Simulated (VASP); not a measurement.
Set up this calculation in VASP 6.6.1, as the native input.

```
Task                   : single point
Functional             : PBE
Potentials or basis    : VASP PAW PBE potentials, release 64 (Si)
Cutoff                 : 400 eV
k mesh                 : 3 × 3 × 1
Occupations            : gaussian, width 0.03 eV
Spin                   : no spin polarisation
Dipole correction      : yes
Further INCAR settings : ALGO = Normal; EDIFF = 1e-06; NBANDS = 66; ISYM = 0; NELMDL = -8
```

The structure of Si lies in POSCAR:

```
Si
1.0
    7.7352696329      0.0000000000      0.0000000000
    0.0000000000      7.7352696329      0.0000000000
    0.0000000000      0.0000000000     21.4370769963
Si
24
Direct
   -0.0838454085     -0.0027945779      0.3386497688
    1.1281221528      0.4977790986      0.3676303578
    0.6253523334      0.9999998110      0.3771964432
    0.4135543310      0.5002902636      0.3353035990
    0.4927826911      0.2685379547      0.4035555527
    0.4857230784      0.7348884353      0.4034329376
    0.0075181446      0.2358519758      0.4029510130
    0.0009349899      0.7576901546      0.4030678841
    0.2445382659      0.7606580501      0.4731069275
    0.2531365589      0.2386923530      0.4730393893
    0.7441361180      0.7259621860      0.4619834252
    0.7529847651      0.2717201665      0.4620947519
    0.7386421425      0.9985323551      0.5143672248
    0.7462368820      0.4984083937      0.5347468253
    0.2452021094     -0.0003973976      0.5414682492
    0.2470753310      0.5006066313      0.5355734232
    0.4976288254      0.5288234267      0.6022291609
    0.5176521108      0.9965138638      0.5920574015
   -0.0043810458      0.4779853334      0.6020343052
   -0.0305450877      1.0047567182      0.5900626426
   -0.1397954846      0.7373511589      0.6272242513
   -0.0863227410      0.2336658782      0.6640465232
    0.5758796235      0.7684688164      0.6676424325
    0.6277893140      0.2660089507      0.6265355103
```

These files were run (other wordings do the same):

INCAR

```
ALGO = Normal ; DIPOL = 0.5 0.5 0.500
EDIFF = 1E-6 ; ENCUT = 400
GGA = PE ; GGA_COMPAT = False
IDIPOL = 3 ; ISIF = 2
ISMEAR = 0 ; ISYM = 0
LASPH = True ; LCHARG = False
LDIPOL = True ; LREAL = False
LWAVE = False ; NBANDS = 66
NELM = 120 ; NELMDL = -8
PREC = Accurate ; SIGMA = 0.03
```

KPOINTS

```
k-points
0
Gamma
  3 3 1
```

Potentials or basis: VASP PAW PBE potentials, release 64 (Si).

The run is started by

```console
$ cat potpaw_PBE.64/Si/POTCAR > POTCAR
$ mpirun -np 1 vasp_std > vasp.out
```

Results of the run:

```
Largest force          : 0.063 eV/Å
Band gap on the k mesh : 0.08 eV (least direct gap 0.24 eV)
```

Run time: 13 min on 1 thread of Oxide Virtual Turin-like Processor, on a shared host, peak memory 0.75 GiB.
